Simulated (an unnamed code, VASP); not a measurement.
**Sn2GeP2 in VASP and in the unnamed code**

```
Sn Ge P
1.0
    -2.53908    2.53908    4.51330
     2.53908   -2.53908    4.51330
     2.53908    2.53908   -4.51330
Sn Ge P
2 1 2
Direct
  0.15666 0.15666 0.00000
  0.84334 0.84334 0.00000
  0.50000 0.50000 0.00000
  0.75000 0.25000 0.50000
  0.25000 0.75000 0.50000
```

Alike in both runs: functional PBE; k mesh 4 × 4 × 4; occupations gaussian, width 0.1 eV; no spin polarisation.

The unnamed code relaxed the structure, and its values are those at the end. VASP's run is a single point on that final structure, the one shown.

|  | VASP | unnamed code |
| --- | --- | --- |
| version | VASP 6.6.1 | unnamed code |
| potentials or method | VASP PAW PBE potentials, release 64 (Sn_d, Ge_d, P) | scalar-relativistic, plane waves, PAW |
| plane-wave cutoff (eV) | 520 | 420 |
| valence electrons in the cell | 52 | 52 |

|  | VASP | unnamed code | unnamed code less VASP |
| --- | --- | --- | --- |
| gap on the k mesh at the Fermi level (eV) | none | none | - |
| pressure (GPa) | 0.1 | 0.1 | +0.05 |
| rms of the force components (eV/Å) | 0.003 | 0.003 | +0.0001 |

A gap of «none» marks a metal or a gap that the smearing closes.

The k mesh is coarse, so the values compare programs but aren't converged.

Time and hardware:

- unnamed code: 37 s of wall time on 1 thread of an Arm Neoverse V2, started by `dft run input.yaml --threads 1 --pin off --max-ram 2560MiB --backend cpu --events-out ev --progress --plain --runs-dir out`.

Each time is that of a single run on a host shared with other jobs, which can slow it. The unnamed code's time covers its whole relaxation, of 10 steps. The unnamed code was a development build. These times show the scale of the cost.
